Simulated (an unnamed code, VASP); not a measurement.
# One calculation of AgCl, two programs

Contents of POSCAR:

```
AgCl
1.0
    0.0000000000      2.8702102500      2.7731500000
    2.7731500000      0.0000000000      2.7731500000
    2.7731500000      2.8702102500      0.0000000000
Ag Cl
1 1
Direct
    0.5000000000      0.5000000000      0.5000000000
    0.0000000000      0.0000000000      0.0000000000
```

Contents of INCAR.step1:

```
ALGO = Normal ; EDIFF = 1E-4
ENCUT = 520 ; GGA = PE
ISMEAR = 0 ; LASPH = True
LCHARG = False ; LREAL = False
LWAVE = True ; NBANDS = 16
NELM = 60 ; PREC = Accurate
SIGMA = 0.05
```

The input INCAR.step2:

```
ALGO = Normal ; EDIFF = 1E-6
ENCUT = 520 ; ISIF = 2
ISMEAR = 0 ; ISTART = 1
LASPH = True ; LCHARG = False
LMIXTAU = True ; LREAL = False
LWAVE = False ; METAGGA = R2SCAN
NBANDS = 16 ; NELM = 60
PREC = Accurate ; SIGMA = 0.05
```

File KPOINTS:

```
k-points
0
Gamma
  8 8 8
```

Input for the unnamed code:

```yaml
crystal:
  lattice:
    - [0.0, 2.87021025, 2.77315]
    - [2.77315, 0.0, 2.77315]
    - [2.77315, 2.87021025, 0.0]
  atoms:
    - { symbol: Ag, position: [0.5, 0.5, 0.5] }
    - { symbol: Cl, position: [0.0, 0.0, 0.0] }
basis:
  ecutwfc: 500
kpoints:
  mp_grid: { grid: [8, 8, 8] }
hamiltonian:
  xc: r2scan
scf:
  occupations: { method: gaussian, width: 0.05 }
output:
  forces: true
  stress: true
  eigenvalues: true
```

Change from the starting cell: strain +0.0350 x Voigt [0, 1, 0, 0, 0, 0], atoms carried along.

Alike in both runs: task single point; functional r2SCAN; k mesh 8 × 8 × 8; occupations gaussian, width 0.05 eV; no spin polarisation.

```csv
,VASP,unnamed code
version,VASP 6.6.1,unnamed code
potentials or method,"VASP PAW PBE potentials, release 64 (Ag, Cl)","scalar-relativistic, plane waves, PAW"
plane-wave cutoff (eV),520,500
valence electrons in the cell,18,26
```

|  | VASP | unnamed code | unnamed code less VASP |
| --- | --- | --- | --- |
| gap on the k mesh at the Fermi level (eV) | 1.32 | 1.38 | +0.052 |
| least direct gap on the mesh (eV) | 3.58 | 3.63 | +0.045 |
| pressure (GPa) | -1.6 | -1.5 | +0.08 |
| traceless stress, the component that is largest in VASP (GPa) | -0.43 | -0.45 | -0.016 |

VASP's potentials were made for PBE, not for r2SCAN. The functional is the same, so the differences come from potentials, cutoffs and numerics. VASP's potentials hold 18 valence electrons a cell and the unnamed code's 26, so a difference there can come from the potentials and not from the codes.

Cost of the runs:

|  | unnamed code | VASP |
| --- | --- | --- |
| wall time | 5.8 s | not given |
| run on | 1 thread | 1 core |
| processor | virtual AMD Turin (Zen 5) | Intel Xeon 8259CL |
| launch command | `dft run input.yaml --threads 1 --pin off --max-ram 2560MiB --backend cpu --events-out ev --progress --plain --runs-dir out` | `mpirun -np 1 vasp_std > vasp.out` |

Each time is that of a single run on a shared host, so it is rough. A run may also have computed things that aren't shown. The unnamed code was a development build. These times show the scale of the cost.
